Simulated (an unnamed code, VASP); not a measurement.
## One calculation of Lu, two programs

```xyz
2
Lattice="3.0601 0.0000 0.0000 -1.5300 2.6501 0.0000 0.0000 0.0000 4.8801" Properties=species:S:1:pos:R:3 pbc="T T T"
Lu    0.0000    1.7667    1.2200
Lu    1.5300    0.8834    3.6601
```

Change from the starting cell: volume scaled by 0.68, PAW files.

Alike in both runs: task single point; functional PBE; k mesh 14 × 14 × 8; occupations fermi-dirac, width 0.05 eV; no spin polarisation.

|  | VASP | unnamed code |
| --- | --- | --- |
| version | VASP 6.6.1 | unnamed code |
| potentials or method | VASP PAW PBE potentials, release 64 (Lu) | PAW with the unnamed code's default frozen-core files, scalar-relativistic |
| plane-wave cutoff (eV) | 520 | 420 |
| valence electrons in the cell | 50 | 50 |

|  | VASP | unnamed code | unnamed code less VASP |
| --- | --- | --- | --- |
| pressure (GPa) | 33.6 | 32.9 | -0.72 |

Both programs put the cell under a high pressure, so it lies far from rest at this level.

Spin-orbit coupling is off throughout.

How long it took:

- unnamed code: 16 s of wall time on 1 thread of an Arm Neoverse V1, started by `dft run input.yaml --threads 1 --pin off --max-ram 2048MiB --backend cpu --events-out ev --progress --plain --runs-dir out`.

Each run was timed once on a host shared with other jobs, which can slow it. A time includes anything else that the run computed. The unnamed code was a development build. These times show the scale of the cost.
